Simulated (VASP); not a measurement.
# P: single point with PBEsol

The system is P.

```xyz
1
Lattice="2.3971 0.0000 0.0000 0.0000 2.3971 0.0000 0.0000 0.0000 2.3972" Properties=species:S:1:pos:R:3 pbc="T T T"
P     0.0000    0.0000    0.0000
```

This isn't the form of P at room conditions, which is orthorhombic.

| Quantity | Value |
| --- | --- |
| Program | VASP 6.6.1 |
| Task | single point |
| Functional | PBEsol |
| Potentials or basis | VASP PAW PBE potentials, release 64 (P) |
| Cutoff | 520 eV |
| k mesh | 18 × 18 × 18 |
| Occupations | gaussian, width 0.1 eV |
| Spin | no spin polarisation |
| Dipole correction | no |
| Further INCAR settings | ALGO = Normal; EDIFF = 1e-06; NBANDS = 8 |

```json
{
  "Pressure": "4.0 GPa",
  "Band gap on the k mesh": "zero (an odd number of electrons rules out a gap without spin polarisation)"
}
```

Levels at points of the mesh, in eV from the Fermi level:
| k point | band 1 | band 2 | band 3 | band 4 | band 5 | band 6 |
| --- | --- | --- | --- | --- | --- | --- |
| (0.00, 0.00, 0.00) | -17.01 | 5.40 | 5.40 | 5.40 | 6.84 | 6.84 |
| (0.50, 0.00, 0.00) | -12.37 | -9.12 | 8.47 | 8.47 | 9.56 | 14.69 |
| (0.50, 0.50, 0.00) | -7.31 | -5.47 | -5.47 | 0.62 | 11.33 | 17.39 |
| (0.50, 0.50, 0.50) | -2.15 | -2.15 | -2.15 | -0.89 | 4.53 | 4.53 |

It took 19 s on 1 thread of Intel Xeon 8259CL (shared host), peak memory 0.13 GiB.

Caveat: the cell stands under pressure; the PAW data sets were made with another functional, which shifts forces and pressure a little; an odd number of electrons without spin polarisation forces a metal; a magnetic or distorted state may lie lower.
